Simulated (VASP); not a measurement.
# Nd2AlSe3 (P-3m1) in VASP: further runs, part 2 of 2

VASP 6.6.1. The steps go on from the part before.

**3. Relaxation of cell and atoms, PBE**

The input, INCAR:

```
SYSTEM = Nd2AlSe3
PREC = Accurate
ENCUT = 500
EDIFF = 1E-7
ISMEAR = 0
SIGMA = 0.1
LREAL = .FALSE.
LASPH = .TRUE.
NELM = 200
ALGO = Normal
ISIF = 3
LWAVE = .FALSE.
LCHARG = .FALSE.
GGA = PE
IBRION = 2
NSW = 100
EDIFFG = -0.01
GGA_COMPAT = .FALSE.
NELMIN = 4
LMAXMIX = 6
```

The input, KPOINTS:

```
regular mesh
0
G
  12 12 6
  0 0 0
```

The input, POSCAR:

```
Nd2AlSe3
1.0
    5.2412248949      0.0000000000      0.0000000000
   -2.6206124475      4.5390339060      0.0000000000
    0.0000000000      0.0000000000      6.0192417988
Nd Al Se
2 1 3
Direct
    0.3333333333      0.6666666667      0.2933027410
    0.6666666667      0.3333333333      0.7066972590
    0.0000000000      0.0000000000      0.0000000000
    0.3333333333      0.6666666667      0.7917442038
    0.6666666667      0.3333333333      0.2082557962
    0.0000000000      0.0000000000      0.5000000000
```

Potentials or basis: VASP PAW PBE potentials, release 64 (Nd_3, Al, Se), 4f in core.

The run is started by

```bash
cat potpaw_PBE.64/Nd_3/POTCAR potpaw_PBE.64/Al/POTCAR potpaw_PBE.64/Se/POTCAR > POTCAR
mpirun -np 1 vasp_std > vasp.out
```

OUTCAR:

```text
SYSTEM = Nd2AlSe3
   PREC = Accurate
   ENCUT = 500
   EDIFF = 1E-7
   ISMEAR = 0
   LREAL = .FALSE.
   LASPH = .TRUE.
   NELM = 200
   ISIF = 3
   GGA = PE
   IBRION = 2
   NSW = 100
   EDIFFG = -0.01
   NELMIN = 4

 ion  position               nearest neighbor table
   1  0.333  0.667  0.293-   4 3.00   4 3.02   5 3.07   5 3.07   5 3.07   6 3.27   6 3.27   6 3.27
                             3 3.50   3 3.50   3 3.50
   2  0.667  0.333  0.707-   5 3.00   5 3.02   4 3.07   4 3.07   4 3.07   6 3.27   6 3.27   6 3.27
                             3 3.50   3 3.50   3 3.50
   3  0.000  0.000  0.000-   6 3.01   6 3.01   1 3.50   2 3.50   2 3.50   1 3.50   2 3.50   1 3.50

   4  0.333  0.667  0.792-   1 3.00   1 3.02   2 3.07   2 3.07   2 3.07
   5  0.667  0.333  0.208-   2 3.00   2 3.02   1 3.07   1 3.07   1 3.07
   6  0.000  0.000  0.500-   3 3.01   3 3.01   1 3.27   2 3.27   2 3.27   1 3.27   2 3.27   1 3.27

  LATTYP: Found a hexagonal cell.
 ALAT       =     5.2412248949
 C/A-ratio  =     1.1484418088

  Lattice vectors:

 A1 = (   5.2412248949,   0.0000000000,   0.0000000000)
 A2 = (  -2.6206124475,   4.5390339060,   0.0000000000)
 A3 = (   0.0000000000,   0.0000000000,   6.0192417988)

Analysis of symmetry for initial positions (statically):
=====================================================================
 Subroutine PRICEL returns:
 Original cell was already a primitive cell.

 Routine SETGRP: Setting up the symmetry group for a
 hexagonal supercell.

 Subroutine GETGRP returns: Found 12 space group operations
 (whereof 12 operations were pure point group operations)
 out of a pool of 24 trial point group operations.

The static configuration has the point symmetry D_3d.

Analysis of symmetry for dynamics (positions and initial velocities):
=====================================================================
 Subroutine PRICEL returns:
 Original cell was already a primitive cell.

 Routine SETGRP: Setting up the symmetry group for a
 hexagonal supercell.

 Subroutine GETGRP returns: Found 12 space group operations
 (whereof 12 operations were pure point group operations)
 out of a pool of 24 trial point group operations.

The dynamic configuration has the point symmetry D_3d.

 Subroutine INISYM returns: Found 12 space group operations
 (whereof 12 operations are pure point group operations),
 and found     1 'primitive' translations

----------------------------------------------------------------------------------------

                                     Primitive cell

  volume of cell :     143.1983

  direct lattice vectors                    reciprocal lattice vectors
     5.241224895  0.000000000  0.000000000     0.190795095  0.110155599  0.000000000
    -2.620612448  4.539033906  0.000000000     0.000000000  0.220311199  0.000000000
     0.000000000  0.000000000  6.019241799     0.000000000  0.000000000  0.166133881

  length of vectors
     5.241224895  5.241224895  6.019241799     0.220311199  0.220311199  0.166133881

  position of ions in fractional coordinates (direct lattice)
     0.333333333  0.666666667  0.293302741
     0.666666667  0.333333333  0.706697259
     0.000000000  0.000000000  0.000000000
[... 64 lines left out ...]
  0.000000  0.166667  0.166667      6.000000
 [... further k-points ...]
   k-points           NKPTS =    100   k-points in BZ     NKDIM =    100   number of bands    NBANDS=     25
   number of dos      NEDOS =    301   number of ions     NIONS =      6
   total plane-waves  NPLWV =  76800
   dimension x,y,z NGX =    40 NGY =   40 NGZ =   48
   dimension x,y,z NGXF=    80 NGYF=   80 NGZF=   96
   ions per type =               2   1   3
   NGX,Y,Z   is equivalent  to a cutoff of  12.69, 12.69, 13.26 a.u.
   NGXF,Y,Z  is equivalent  to a cutoff of  25.38, 25.38, 26.51 a.u.
 SYSTEM =  Nd2AlSe3
   PREC   = accura    normal or accurate (medium, high low for compatibility)
   ISTART =      0    job   : 0-new  1-cont  2-samecut
   ICHARG =      2    charge: 1-file 2-atom 10-const
   ISPIN  =      1    spin polarized calculation?
   LNONCOLLINEAR =      F non collinear calculations
   LSORBIT =      F    spin-orbit coupling
   LASPH  =      T    aspherical Exc in radial PAW
   ENCUT  =  500.0 eV  36.75 Ry    6.06 a.u.   9.56  9.56 10.97*2*pi/ulx,y,z
   NELM   =    200;   NELMIN=  4; NELMDL= -5     # of ELM steps
   EDIFF  = 0.1E-06   stopping-criterion for ELM
   LREAL  =      F    real-space projection
   EDIFFG = -.1E-01   stopping-criterion for IOM
   NSW    =    100    number of steps for IOM
   IBRION =      2    ionic relax: 0-MD 1-quasi-New 2-CG
   NFREE  =      1    steps in history (QN), initial steepest desc. (CG)
   ISIF   =      3    stress and relaxation
   ISYM   =      2    0-nonsym 1-usesym 2-fastsym
   POTIM  = 0.5000    time-step for ionic-motion
   TEBEG  =    0.0;   TEEND  =   0.0 temperature during run
   PSTRESS=    0.0 pullay stress
   NELECT =      43.0000    total number of electrons
   NUPDOWN=      -1.0000    fix difference up-down
   EMIN   =  10.00;   EMAX   =-10.00  energy-range for DOS
   EFERMI =   0.00;   METHOD = LEGACY
   ISMEAR =     0;   SIGMA  =   0.10  broadening in eV -4-tet -1-fermi 0-gaus
   EFERMI_NEDOS =   21; number of points for ismear=-14 and -15
   IALGO  =     38    algorithm
   IMIX   =      4    mixing-type and parameters
     AMIX     =   0.40;   BMIX     =  1.00
     AMIX_MAG =   1.60;   BMIX_MAG =  1.00
  volume/ion in A,a.u.               =      23.87       161.06
  Fermi-wavevector in a.u.,A,eV,Ry     =   1.096272  2.071654 16.351648  1.201812
  Thomas-Fermi vector in A             =   2.232611
   LORBIT       =      0    0 simple, 1 ext, 2 COOP (PROOUT), +10 PAW based schemes
   GGA     = PE    functional components
   LHFCALC =     F    Hartree Fock is set to
   AEXX    =    0.0000 exact exchange contribution
   IVDW    =     0    specifies the selected vdW correction
   LEPSILON=     F    determine dielectric tensor
   LRPA    =     F    only Hartree local field effects (RPA)
 conjugate gradient relaxation of ions
 non-spin polarized calculation
 Gauss-broadening in eV      SIGMA  =   0.10
  energy-cutoff  :      500.00
  volume of cell :      143.20
 maximum number of plane-waves:      3663
 NGX is ok and might be reduce to    40
   NGX = 19   NGY = 19   NGZ = 21

--------------------------------------- Ionic step        1  -------------------------------------------

 number of electron      42.9999998 magnetization

 Free energy of the ion-electron system (eV)
  ---------------------------------------------------
  ext. energy  EPLUGINS =         0.00000000
  ---------------------------------------------------
  free energy    TOTEN  =       -31.15297295 eV

  energy without entropy =      -31.14088991  energy(sigma->0) =      -31.14693143

------------------------ aborting loop because EDIFF is reached ----------------------------------------

  FORCE on cell =-STRESS in cart. coord.  units (eV):
  Direction    XX          YY          ZZ          XY          YZ          ZX
  --------------------------------------------------------------------------------------
  -------------------------------------------------------------------------------------
  Total        0.4186582      0.4186582     -0.5356306     -0.0000000      0.0000000      0.0000000
  in kB        4.6841647      4.6841647     -5.9929129     -0.0000000      0.0000000      0.0000000
  external PRESSURE =       1.1251388 kB  Pullay stress =       0.0000000 kB
[... 307 lines left out ...]
--------------------------------------- Ionic step        9  -------------------------------------------

 number of electron      42.9999999 magnetization

 Free energy of the ion-electron system (eV)
  ---------------------------------------------------
  ext. energy  EPLUGINS =         0.00000000
  ---------------------------------------------------
  free energy    TOTEN  =       -31.15721925 eV

  energy without entropy =      -31.14519061  energy(sigma->0) =      -31.15120493

 E-fermi :   5.4827     XC(G=0): -10.1549

 val. band max:        5.4603032265   @ k =   0.5000  -0.0000   0.3333
 cond. band min:       5.4841294712   @ k =   0.2500   0.0833   0.1667
 fundamental gap:      0.0238262447
 Fermi energy:         5.4826862097

 k-point     1 :       0.0000    0.0000    0.0000
  band No.  band energies     occupation
      1     -33.1662      2.00000
      2     -33.1340      2.00000
      3     -14.4729      2.00000
      4     -14.3470      2.00000
      5     -14.3470      2.00000
      6     -14.2395      2.00000
[... 661 lines left out ...]
     24       6.3781      0.00000
     25       6.7211      0.00000

 [... further k-points ...]

------------------------ aborting loop because EDIFF is reached ----------------------------------------

  FORCE on cell =-STRESS in cart. coord.  units (eV):
  Direction    XX          YY          ZZ          XY          YZ          ZX
  --------------------------------------------------------------------------------------
  -------------------------------------------------------------------------------------
  Total        0.0148062      0.0148062      0.0207885     -0.0000000     -0.0000000     -0.0000000
  in kB        0.1651776      0.1651776      0.2319172     -0.0000000     -0.0000000     -0.0000000
  external PRESSURE =       0.1874242 kB  Pullay stress =       0.0000000 kB
[... 21 lines left out ...]
  FREE ENERGIE OF THE ION-ELECTRON SYSTEM (eV)
  ---------------------------------------------------
  free  energy   TOTEN  =       -31.1572192519 eV

  energy  without entropy=      -31.1451906134  energy(sigma->0) =      -31.15120493

 reached required accuracy - stopping structural energy minimisation
```

Wall time 17 min (1 thread of Intel Xeon 6975P-C (Granite Rapids), shared host); peak memory 0.52 GiB.

Results:

| Item | Value |
| --- | --- |
| Free energy | -31.1572 eV |
| Relaxed volume | 23.94 Å³/atom |
| Relaxed cell | a = 5.269 Å, b = 5.269 Å, c = 5.974 Å, α = 90.00°, β = 90.00°, γ = 120.00° |
| Space group after relaxing (to 0.1 Å) | P-3m1 (No. 164) |
| Energy gained by relaxing | 0.7 meV/atom |
| Ionic steps | 9 |
| Pressure after relaxing | 0.0 GPa |
| Largest force after relaxing | 0.004 eV/Å |
| Band gap on the k mesh | zero (an odd number of electrons rules out a gap without spin polarisation) |

Forces on the atoms (eV/Å):
```
Nd   0.000  0.000 -0.003
Nd   0.000  0.000  0.003
Al   0.000  0.000  0.000
Se   0.000  0.000  0.004
Se   0.000  0.000 -0.004
Se   0.000  0.000  0.000
```

Step by step:
| step | energy change (eV) | largest force (eV/Å) | pressure (GPa) | volume (Å³) |
| --- | --- | --- | --- | --- |
| 1 | 0.0000 | 0.0089 | 0.11 | 143.20 |
| 2 | -0.0034 | 0.0193 | 0.00 | 143.54 |
| 3 | -0.0039 | 0.0315 | -0.05 | 143.71 |
| 4 | -0.0040 | 0.0225 | 0.03 | 143.55 |
| 5 | -0.0040 | 0.0185 | 0.06 | 143.48 |
| 6 | -0.0041 | 0.0160 | 0.04 | 143.54 |
| 7 | -0.0042 | 0.0175 | -0.02 | 143.70 |
| 8 | -0.0042 | 0.0111 | 0.00 | 143.66 |
| 9 | -0.0042 | 0.0040 | 0.02 | 143.62 |

Final structure:
```xyz
6
Lattice="5.2686 0.0000 0.0000 -2.6343 4.5628 0.0000 0.0000 0.0000 5.9742" Properties=species:S:1:pos:R:3 pbc="T T T"
Nd    0.0000    3.0418    1.7440
Nd    2.6343    1.5209    4.2302
Al    0.0000    0.0000    0.0000
Se    0.0000    3.0418    4.7206
Se    2.6343    1.5209    1.2536
Se    0.0000    0.0000    2.9871
```

Caveat: spin-orbit coupling is left out, which moves the levels of the heavy elements; the 4f electrons are frozen in the core, so they carry no moment and show no levels; the run has no spin polarisation.

The gap in the log of VASP goes by the Fermi energy; the results here count the filled bands.